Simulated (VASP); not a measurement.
Te, 1 atom in the cell. It takes space group Im-3m (No. 229, cubic). The conventional cell has a = 3.662 Å, b = 3.662 Å, c = 3.662 Å, α = 90.00°, β = 90.00°, γ = 90.00°. Te (site symmetry m-3m) has 14 Te at 3.17 to 3.66 Å within 4.2 Å. This isn't the form of Te at room conditions, which is trigonal, of chains.

```yaml
Program: VASP 6.6.1
Task: single point
Functional: LDA
Potentials_or_basis: VASP PAW LDA potentials, release 64 (Te)
Cutoff: 520 eV
k_mesh: 15 × 15 × 15
Occupations: fermi-dirac, width 0.1 eV
Spin: no spin polarisation
Dipole_correction: no
Further_INCAR_settings: ALGO = Normal; EDIFF = 1e-07; NBANDS = 9
```

Potentials or basis: VASP PAW LDA potentials, release 64 (Te).

The run is started by

```console
$ cat potpaw_LDA.64/Te/POTCAR > POTCAR
$ mpirun -np 1 vasp_std > vasp.out
```

Hardware: 1 thread of AMD EPYC 7R43 64-Core Processor (Zen 3), on a shared host.

**Question.** Estimate the wall time of this run.

**Answer.** Wall time 37 s on 1 thread of AMD EPYC 7R43 64-Core Processor (Zen 3) (shared host), peak memory 0.11 GiB. Counts: scf iterations 11, k points 120.
